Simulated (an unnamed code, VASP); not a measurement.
**Two plane-wave programs on Co**

```xyz
4
Lattice="2.4291 0.0000 0.0000 -1.2146 2.1037 0.0000 0.0000 0.0000 8.3914" Properties=species:S:1:pos:R:3 pbc="T T T"
Co    0.0000    1.4025    0.9787
Co    1.2146    0.7012    5.1744
Co    0.0000    1.4025    3.2169
Co    1.2146    0.7012    7.4126
```

Alike in both runs: functional PBE; k mesh 21 × 21 × 6; occupations gaussian, width 0.1 eV; no spin polarisation.

The unnamed code relaxed the structure, and its values are those at the end. VASP's run is a single point on that final structure, the one shown.

|  | VASP | unnamed code |
| --- | --- | --- |
| version | VASP 6.6.1 | unnamed code |
| potentials or method | VASP PAW PBE potentials, release 64 (Co) | scalar-relativistic, plane waves, PAW |
| plane-wave cutoff (eV) | 520 | 420 |
| valence electrons in the cell | 36 | 68 |

```tsv
	VASP	unnamed code	unnamed code less VASP
gap on the k mesh at the Fermi level (eV)	none	none	-
pressure (GPa)	-0.9	0.0	+0.91
rms of the force components (eV/Å)	0.005	0.001	-0.0048
```

A gap of «none» marks a metal or a gap that the smearing closes. With one functional, cell and mesh, what is left measures potentials, basis and numerics. VASP's potentials hold 36 valence electrons a cell and the unnamed code's 68, so a difference there can come from the potentials and not from the codes.
